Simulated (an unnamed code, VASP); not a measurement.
## Pd: VASP beside the unnamed code

```
CELL_PARAMETERS angstrom
2.74218 0.00000 0.00000
-1.37109 2.37480 0.00000
0.00000 0.00000 4.60261
ATOMIC_POSITIONS crystal
Pd 0.66667 0.33333 0.75000
Pd 0.33333 0.66667 0.25000
```

Alike in both runs: task relaxation of cell and atoms; functional r2SCAN; k mesh 18 × 18 × 10; occupations gaussian, width 0.1 eV; no spin polarisation.

```csv
,VASP,unnamed code
version,VASP 6.6.1,unnamed code
potentials or method,"VASP PAW PBE potentials, release 64 (Pd)","scalar-relativistic, plane waves, PAW"
plane-wave cutoff (eV),600,500
valence electrons in the cell,20,36
```

VASP gave:

```
gap on the k mesh at the Fermi level, each at its own relaxed structure (eV)  : none
relaxed volume (Å³/atom)                                                      : 15.05
relaxed length of the cell vector where the two differ most in proportion (Å) : 2.743
```

**Question.** Estimate the unnamed code's values.

**Answer.** gap on the k mesh at the Fermi level, each at its own relaxed structure (eV): none; relaxed volume (Å³/atom): 15.00; relaxed length of the cell vector where the two differ most in proportion (Å): 2.739.

VASP's potentials were made for PBE, not for r2SCAN. A gap of «none» marks a metal or a gap that the smearing closes. VASP's potentials hold 20 valence electrons a cell and the unnamed code's 36, so a difference there can come from the potentials and not from the codes.

Time and hardware:

|  | VASP | unnamed code |
| --- | --- | --- |
| wall time | not given | 67 s |
| run on | 1 core | 1 thread |
| processor | Intel Xeon 6975P-C (Granite Rapids) | Arm Neoverse V2 |
| launch command | `mpirun -np 1 vasp_std > vasp.out` | `dft run input.yaml --threads 1 --pin off --max-ram 2560MiB --backend cpu --events-out ev --progress --plain --runs-dir out` |

Each run was timed once on a shared host, so it is rough. The unnamed code's time covers its whole relaxation, of 5 steps. The unnamed code was a development build. These times show the scale of the cost.
